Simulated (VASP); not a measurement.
# BiPt3 (Pm-3m) in VASP: a series of runs

The runs below take BiPt3 through single point, with LDA.

All numbers are computed with VASP 6.6.1; they aren't measurements. Logs are shortened: lines on timing, memory, paths and dates and some standing lists are left out, and cuts for length are marked.

## Step 1: The cell of the first run

It takes space group Pm-3m (No. 221, cubic). The conventional cell has a = 4.074 Å, b = 4.074 Å, c = 4.074 Å, α = 90.00°, β = 90.00°, γ = 90.00°. Bi (site symmetry m-3m) has 12 Pt at 2.88 Å within 3.8 Å. Within 3.8 Å of Pt (site symmetry 4/mmm) lie 4 Bi at 2.88 Å and 8 Pt at 2.88 Å.

## Step 2: Single point, LDA

INCAR reads:

```
PREC = Accurate
ENCUT = 500
EDIFF = 1E-6
ISMEAR = 1
SIGMA = 0.05
LREAL = F
LASPH = T
NELM = 120
ALGO = Normal
ISIF = 2
LWAVE = F
LCHARG = F
GGA = CA
NBANDS = 30
GGA_COMPAT = F
```

KPOINTS reads:

```
regular mesh
0
Gamma
  5 5 5
```

POSCAR reads:

```
BiPt3
1.0
    4.0736019499      0.0000000000      0.0000000000
    0.0000000000      4.0736019499      0.0000000000
    0.0000000000      0.0000000000      4.0736019499
Bi Pt
1 3
Direct
    0.0000000000      0.0000000000      0.0000000000
    0.0000000000      0.5000000000      0.5000000000
    0.5000000000      0.0000000000      0.5000000000
    0.5000000000      0.5000000000      0.0000000000
```

Potentials or basis: VASP PAW LDA potentials, release 64 (Bi_d, Pt).

Command:

```bash
$ cat potpaw_LDA.64/Bi_d/POTCAR potpaw_LDA.64/Pt/POTCAR > POTCAR
$ mpirun -np 1 vasp_std > vasp.out
```

OUTCAR:

```text
PREC = Accurate
   ENCUT = 500
   EDIFF = 1E-6
   ISMEAR = 1
   LREAL = F
   LASPH = T
   NELM = 120
   ISIF = 2
   GGA = CA

 ion  position               nearest neighbor table
   1  0.000  0.000  0.000-   2 2.88   3 2.88   4 2.88   2 2.88   3 2.88   2 2.88   4 2.88   2 2.88
                             3 2.88   4 2.88   3 2.88   4 2.88
   2  0.000  0.500  0.500-   1 2.88   3 2.88   4 2.88   1 2.88   4 2.88   1 2.88   3 2.88   1 2.88
                             3 2.88   4 2.88   4 2.88   3 2.88
   3  0.500  0.000  0.500-   1 2.88   2 2.88   4 2.88   1 2.88   4 2.88   2 2.88   4 2.88   4 2.88
                             1 2.88   2 2.88   1 2.88   2 2.88
   4  0.500  0.500  0.000-   1 2.88   2 2.88   3 2.88   2 2.88   3 2.88   1 2.88   3 2.88   3 2.88
                             1 2.88   2 2.88   2 2.88   1 2.88

  LATTYP: Found a simple cubic cell.
 ALAT       =     4.0736019499

  Lattice vectors:

 A1 = (   4.0736019499,   0.0000000000,   0.0000000000)
 A2 = (   0.0000000000,   4.0736019499,   0.0000000000)
 A3 = (   0.0000000000,   0.0000000000,   4.0736019499)

Analysis of symmetry for initial positions (statically):
=====================================================================
 Subroutine PRICEL returns:
 Original cell was already a primitive cell.

 Routine SETGRP: Setting up the symmetry group for a
 simple cubic supercell.

 Subroutine GETGRP returns: Found 48 space group operations
 (whereof 48 operations were pure point group operations)
 out of a pool of 48 trial point group operations.

The static configuration has the point symmetry O_h .

Analysis of symmetry for dynamics (positions and initial velocities):
=====================================================================
 Subroutine PRICEL returns:
 Original cell was already a primitive cell.

 Routine SETGRP: Setting up the symmetry group for a
 simple cubic supercell.

 Subroutine GETGRP returns: Found 48 space group operations
 (whereof 48 operations were pure point group operations)
 out of a pool of 48 trial point group operations.

The dynamic configuration has the point symmetry O_h .

 Subroutine INISYM returns: Found 48 space group operations
 (whereof 48 operations are pure point group operations),
 and found     1 'primitive' translations

----------------------------------------------------------------------------------------

                                     Primitive cell

  volume of cell :      67.5983

  direct lattice vectors                    reciprocal lattice vectors
     4.073601950  0.000000000  0.000000000     0.245482993  0.000000000  0.000000000
     0.000000000  4.073601950  0.000000000     0.000000000  0.245482993  0.000000000
     0.000000000  0.000000000  4.073601950     0.000000000  0.000000000  0.245482993

  length of vectors
     4.073601950  4.073601950  4.073601950     0.245482993  0.245482993  0.245482993

  position of ions in fractional coordinates (direct lattice)
     0.000000000  0.000000000  0.000000000
     0.000000000  0.500000000  0.500000000
     0.500000000  0.000000000  0.500000000
     0.500000000  0.500000000  0.000000000

  ion indices of the primitive-cell ions
   primitive index   ion index
                 1           1
                 2           2
                 3           3
                 4           4

----------------------------------------------------------------------------------------

 KPOINTS: regular mesh

Automatic generation of k-mesh.
 Grid dimensions read from file:
 generate k-points for:    5    5    5

 Generating k-lattice:

  Cartesian coordinates                     Fractional coordinates (reciprocal lattice)
     0.049096599  0.000000000  0.000000000     0.200000000  0.000000000  0.000000000
     0.000000000  0.049096599  0.000000000     0.000000000  0.200000000  0.000000000
     0.000000000  0.000000000  0.049096599     0.000000000  0.000000000  0.200000000

  Length of vectors
     0.049096599  0.049096599  0.049096599

  Shift w.r.t. Gamma in fractional coordinates (k-lattice)
     0.000000000  0.000000000  0.000000000

 Subroutine IBZKPT returns following result:
 ===========================================

 Found     10 irreducible k-points:

 Following reciprocal coordinates:
            Coordinates               Weight
  0.000000  0.000000  0.000000      1.000000
  0.200000  0.000000  0.000000      6.000000
  0.400000  0.000000  0.000000      6.000000
  0.200000  0.200000  0.000000     12.000000
  0.400000  0.200000  0.000000     24.000000
  0.400000  0.400000  0.000000     12.000000
  0.200000  0.200000  0.200000      8.000000
  0.400000  0.200000  0.200000     24.000000
  0.400000  0.400000  0.200000     24.000000
  0.400000  0.400000  0.400000      8.000000
   k-points           NKPTS =     10   k-points in BZ     NKDIM =     10   number of bands    NBANDS=     30
   number of dos      NEDOS =    301   number of ions     NIONS =      4
   total plane-waves  NPLWV =  27000
   dimension x,y,z NGX =    30 NGY =   30 NGZ =   30
   dimension x,y,z NGXF=    60 NGYF=   60 NGZF=   60
   ions per type =               1   3
   NGX,Y,Z   is equivalent  to a cutoff of  12.24, 12.24, 12.24 a.u.
   NGXF,Y,Z  is equivalent  to a cutoff of  24.49, 24.49, 24.49 a.u.
 SYSTEM =  unknown system
   PREC   = accura    normal or accurate (medium, high low for compatibility)
   ISTART =      0    job   : 0-new  1-cont  2-samecut
   ICHARG =      2    charge: 1-file 2-atom 10-const
   ISPIN  =      1    spin polarized calculation?
   LNONCOLLINEAR =      F non collinear calculations
   LSORBIT =      F    spin-orbit coupling
   LASPH  =      T    aspherical Exc in radial PAW
   ENCUT  =  500.0 eV  36.75 Ry    6.06 a.u.   7.43  7.43  7.43*2*pi/ulx,y,z
   NELM   =    120;   NELMIN=  2; NELMDL= -5     # of ELM steps
   EDIFF  = 0.1E-05   stopping-criterion for ELM
   LREAL  =      F    real-space projection
   EDIFFG = 0.1E-04   stopping-criterion for IOM
   NSW    =      0    number of steps for IOM
   IBRION =     -1    ionic relax: 0-MD 1-quasi-New 2-CG
   NFREE  =      0    steps in history (QN), initial steepest desc. (CG)
   ISIF   =      2    stress and relaxation
   ISYM   =      2    0-nonsym 1-usesym 2-fastsym
   POTIM  = 0.5000    time-step for ionic-motion
   TEBEG  =    0.0;   TEEND  =   0.0 temperature during run
   PSTRESS=    0.0 pullay stress
   NELECT =      45.0000    total number of electrons
   NUPDOWN=      -1.0000    fix difference up-down
   EMIN   =  10.00;   EMAX   =-10.00  energy-range for DOS
   EFERMI =   0.00;   METHOD = LEGACY
   ISMEAR =     1;   SIGMA  =   0.05  broadening in eV -4-tet -1-fermi 0-gaus
   EFERMI_NEDOS =   21; number of points for ismear=-14 and -15
   IALGO  =     38    algorithm
   IMIX   =      4    mixing-type and parameters
     AMIX     =   0.40;   BMIX     =  1.00
     AMIX_MAG =   1.60;   BMIX_MAG =  1.00
  volume/ion in A,a.u.               =      16.90       114.04
  Fermi-wavevector in a.u.,A,eV,Ry     =   1.429444  2.701257 27.800914  2.043310
  Thomas-Fermi vector in A             =   2.549397
   LORBIT       =      0    0 simple, 1 ext, 2 COOP (PROOUT), +10 PAW based schemes
   GGA     = CA    functional components
   LHFCALC =     F    Hartree Fock is set to
   AEXX    =    0.0000 exact exchange contribution
   IVDW    =     0    specifies the selected vdW correction
   LEPSILON=     F    determine dielectric tensor
   LRPA    =     F    only Hartree local field effects (RPA)
 non-spin polarized calculation
 Methfessel and Paxton  Order N= 1 SIGMA  =   0.05
  energy-cutoff  :      500.00
  volume of cell :       67.60
 maximum number of plane-waves:      1743
 NGX is ok and might be reduce to    30

 number of electron      44.9999983 magnetization

 Free energy of the ion-electron system (eV)
  ---------------------------------------------------
  ext. energy  EPLUGINS =         0.00000000
  ---------------------------------------------------
  free energy    TOTEN  =       -26.89994742 eV

  energy without entropy =      -26.89911509  energy(sigma->0) =      -26.89966997

 E-fermi :  11.6773     XC(G=0): -13.2003

 val. band max:       11.5877668286   @ k =   0.4000   0.2000   0.0000
 cond. band min:      11.6959036365   @ k =   0.4000   0.2000   0.2000
 fundamental gap:      0.1081368079
 Fermi energy:        11.6772845487

 k-point     1 :       0.0000    0.0000    0.0000
  band No.  band energies     occupation
      1     -11.7567      2.00000
      2     -11.7567      2.00000
      3     -11.7378      2.00000
      4     -11.7378      2.00000
      5     -11.7378      2.00000
      6      -2.3824      2.00000
[... 22 lines left out ...]
     29      18.4800      0.00000
     30      18.4800      0.00000

 k-point     2 :       0.2000    0.0000    0.0000
  band No.  band energies     occupation
      1     -11.7514      2.00000
      2     -11.7405      2.00000
      3     -11.7369      2.00000
      4     -11.7332      2.00000
      5     -11.7332      2.00000
      6      -2.0450      2.00000
[... 22 lines left out ...]
     29      18.4963      0.00000
     30      19.6060      0.00000

 k-point     3 :       0.4000    0.0000    0.0000
  band No.  band energies     occupation
      1     -11.7429      2.00000
      2     -11.7355      2.00000
      3     -11.7258      2.00000
      4     -11.7258      2.00000
      5     -11.7143      2.00000
      6      -1.3006      2.00000
[... 22 lines left out ...]
     29      18.5073      0.00000
     30      18.6981      0.00000

 k-point     4 :       0.2000    0.2000    0.0000
  band No.  band energies     occupation
      1     -11.7450      2.00000
      2     -11.7331      2.00000
      3     -11.7321      2.00000
      4     -11.7311      2.00000
      5     -11.7302      2.00000
      6      -1.7391      2.00000
[... 22 lines left out ...]
     29      19.1734      0.00000
     30      19.3809      0.00000

 k-point     5 :       0.4000    0.2000    0.0000
  band No.  band energies     occupation
      1     -11.7377      2.00000
      2     -11.7316      2.00000
      3     -11.7313      2.00000
      4     -11.7256      2.00000
      5     -11.7067      2.00000
      6      -1.0894      2.00000
[... 22 lines left out ...]
     29      19.3550      0.00000
     30      20.6799      0.00000

 k-point     6 :       0.4000    0.4000    0.0000
  band No.  band energies     occupation
      1     -11.7484      2.00000
      2     -11.7261      2.00000
      3     -11.7256      2.00000
      4     -11.7252      2.00000
      5     -11.6891      2.00000
      6      -0.6760      2.00000
[... 22 lines left out ...]
     29      19.6739      0.00000
     30      19.7052      0.00000

 k-point     7 :       0.2000    0.2000    0.2000
  band No.  band energies     occupation
      1     -11.7381      2.00000
      2     -11.7381      2.00000
      3     -11.7325      2.00000
      4     -11.7234      2.00000
      5     -11.7234      2.00000
      6      -1.4747      2.00000
[... 22 lines left out ...]
     29      19.3754      0.00000
     30      19.3754      0.00000

 k-point     8 :       0.4000    0.2000    0.2000
  band No.  band energies     occupation
      1     -11.7363      2.00000
      2     -11.7349      2.00000
      3     -11.7333      2.00000
      4     -11.7223      2.00000
      5     -11.7027      2.00000
      6      -0.9446      2.00000
[... 22 lines left out ...]
     29      19.9097      0.00000
     30      20.7444      0.00000

 k-point     9 :       0.4000    0.4000    0.2000
  band No.  band energies     occupation
      1     -11.7491      2.00000
      2     -11.7354      2.00000
      3     -11.7349      2.00000
      4     -11.7137      2.00000
      5     -11.6907      2.00000
      6      -0.6905      2.00000
[... 22 lines left out ...]
     29      19.2936      0.00000
     30      21.8239      0.00000

 k-point    10 :       0.4000    0.4000    0.4000
  band No.  band energies     occupation
      1     -11.7503      2.00000
      2     -11.7503      2.00000
      3     -11.7497      2.00000
      4     -11.6942      2.00000
      5     -11.6942      2.00000
      6      -0.7215      2.00000
[... 22 lines left out ...]
     29      22.4790      0.00000
     30      22.4806      0.00000

------------------------ aborting loop because EDIFF is reached ----------------------------------------

  FORCE on cell =-STRESS in cart. coord.  units (eV):
  Direction    XX          YY          ZZ          XY          YZ          ZX
  --------------------------------------------------------------------------------------
  -------------------------------------------------------------------------------------
  Total        1.1258560      1.1258560      1.1258560      0.0000000      0.0000000      0.0000000
  in kB       26.6844127     26.6844127     26.6844127      0.0000000      0.0000000      0.0000000
  external PRESSURE =      26.6844127 kB  Pullay stress =       0.0000000 kB

 VOLUME and BASIS-vectors are now :
 -----------------------------------------------------------------------------
  energy-cutoff  :      500.00
  volume of cell :       67.60
      direct lattice vectors                 reciprocal lattice vectors
     4.073601950  0.000000000  0.000000000     0.245482993  0.000000000  0.000000000
     0.000000000  4.073601950  0.000000000     0.000000000  0.245482993  0.000000000
     0.000000000  0.000000000  4.073601950     0.000000000  0.000000000  0.245482993

 POSITION                                       TOTAL-FORCE (eV/Angst)
 -----------------------------------------------------------------------------------
      0.00000      0.00000      0.00000         0.000000      0.000000      0.000000
      0.00000      2.03680      2.03680         0.000000      0.000000      0.000000
      2.03680      0.00000      2.03680         0.000000      0.000000      0.000000
      2.03680      2.03680      0.00000         0.000000      0.000000      0.000000
 -----------------------------------------------------------------------------------
    total drift:                                0.000000      0.000000     -0.000000

  FREE ENERGIE OF THE ION-ELECTRON SYSTEM (eV)
  ---------------------------------------------------
  free  energy   TOTEN  =       -26.8999474154 eV

  energy  without entropy=      -26.8991150888  energy(sigma->0) =      -26.89966997
```

Run time: 14 s. Hardware: 1 thread of Intel Xeon (Emerald Rapids), shared host; peak memory 0.15 GiB.

Results:

| Quantity | Value |
| --- | --- |
| Free energy | -26.8999 eV |
| Pressure | 2.7 GPa |
| Band gap on the k mesh | zero (an odd number of electrons rules out a gap without spin polarisation) |

Caveat: spin-orbit coupling is left out, which moves the levels of the heavy elements.

## Step 3: Single point, LDA

This run uses another cell than the first one, of 16.34 Å³/atom.

INCAR reads:

```
SYSTEM = BiPt3
ALGO = Normal
EDIFF = 1E-6
ENCUT = 500
GGA_COMPAT = .False.
ISIF = 2
ISMEAR = 1
LASPH = .True.
LCHARG = .False.
LREAL = .False.
LWAVE = .False.
NBANDS = 30
NELM = 120
PREC = Accurate
SIGMA = 0.05
```

KPOINTS reads:

```
k-points
0
Gamma
  5 5 5
  0 0 0
```

POSCAR reads:

```
BiPt3
1.0
    4.0282539002      0.0000000000      0.0000000000
    0.0000000000      4.0282539002      0.0000000000
    0.0000000000      0.0000000000      4.0282539002
Bi Pt
1 3
Direct
    0.0000000000      0.0000000000      0.0000000000
    0.0000000000      0.5000000000      0.5000000000
    0.5000000000      0.0000000000      0.5000000000
    0.5000000000      0.5000000000      0.0000000000
```

Potentials or basis: VASP PAW LDA potentials, release 64 (Bi_d, Pt).

Command:

```bash
$ cat potpaw_LDA.64/Bi_d/POTCAR potpaw_LDA.64/Pt/POTCAR > POTCAR
$ mpirun -np 1 vasp_std > vasp.out
```

Wall time 19 s (1 thread of Intel Xeon (Emerald Rapids), shared host); peak memory 0.15 GiB.

It converged, with:

- Free energy: -26.8062 eV
- Pressure: 10.8 GPa
- Band gap on the k mesh: zero (an odd number of electrons rules out a gap without spin polarisation)

Levels at points of the mesh, in eV from the Fermi level:
```
           k point  band 19  band 20  band 21  band 22  band 23  band 24  band 25  band 26
(0.00, 0.00, 0.00)    -1.48    -1.48    -0.68    -0.32    -0.12    -0.12    -0.12     5.81
```

Caveat: the cell stands under pressure; spin-orbit coupling is left out, which moves the levels of the heavy elements.

The gap in the log of VASP goes by the Fermi energy; the results here count the filled bands.